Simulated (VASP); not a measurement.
A run of VASP 6.6.1 is set up as follows.

The input INCAR:

```
PREC     = Accurate       # precision mode
ENCUT    = 520            # plane-wave cutoff, eV
EDIFF    = 1E-6           # SCF threshold, eV
ISMEAR   = -1             # smearing method
SIGMA    = 0.05           # smearing width, eV
LREAL    = Auto         
LASPH    = T              # aspherical terms in the spheres
NELM     = 80             # most SCF steps
ALGO     = Normal         # electronic algorithm
ISIF     = 2              # what is computed and relaxed
LWAVE    = F              # write WAVECAR
LCHARG   = T              # write CHGCAR
GGA      = PE             # functional
LELF     = T              # ELF
LVHAR    = T            
NBANDS   = 54             # bands
```

KPOINTS

```
regular mesh
0
Gamma
  2 2 1
```

File POSCAR:

```
C18Se
1.0
    7.3980000000      0.0000000000      0.0000000000
   -3.6990000000      6.4068560000      0.0000000000
    0.0000000000      0.0000000000     13.0000000000
C Se
18 1
Direct
   -0.0015472419     -0.0039893202      0.0690517692
    0.2190099350      0.1062953499      0.0724654615
   -0.0020820877      0.3257109259      0.0773393846
    0.2194674077      0.4390237583      0.0727572308
   -0.0020747134      0.6657675777      0.0773431538
    0.2194855536      0.7740340972      0.0727610000
    0.3298516034     -0.0057869258      0.0727540769
    0.5514004693      0.1024516549      0.0773423077
    0.3298299039      0.3292067123      0.0727598462
    0.5513889777      0.4424970688      0.0773485385
    0.3303073237      0.6619463587      0.0724708462
    0.5508682447      0.7722193226      0.0690612308
    0.6619016046     -0.0049910596      0.0711147692
    0.8874178706      0.1077651815      0.0711122308
    0.6600248422      0.3267896141      0.0954276923
    0.8892904621      0.4414249360      0.0954173846
    0.6619092691      0.6604565484      0.0711109231
    0.8874068631      0.7732054537      0.0711072308
    0.7746831965      0.3840709078      0.2497168462
```

Potentials or basis: VASP PAW PBE potentials, release 64 (C, Se).

Command:

```bash
$ cat potpaw_PBE.64/C/POTCAR potpaw_PBE.64/Se/POTCAR > POTCAR
$ mpirun -np 1 vasp_std > vasp.out
```

(1) Predict the band gap on the k mesh.

(2) Estimate the largest force.

Answers

(1) 0.28 eV.

(2) 0.031 eV/Å.

Caveat: the k points lie up to 0.49 Å⁻¹ apart; there is no dipole correction, which matters where the two faces differ.

Run time: the PBE single point behind this (19 atoms in its input) needed 7.5 min of wall time on one MPI rank of Intel Xeon Platinum 8375C (Ice Lake). The host was shared, so the time is rough.
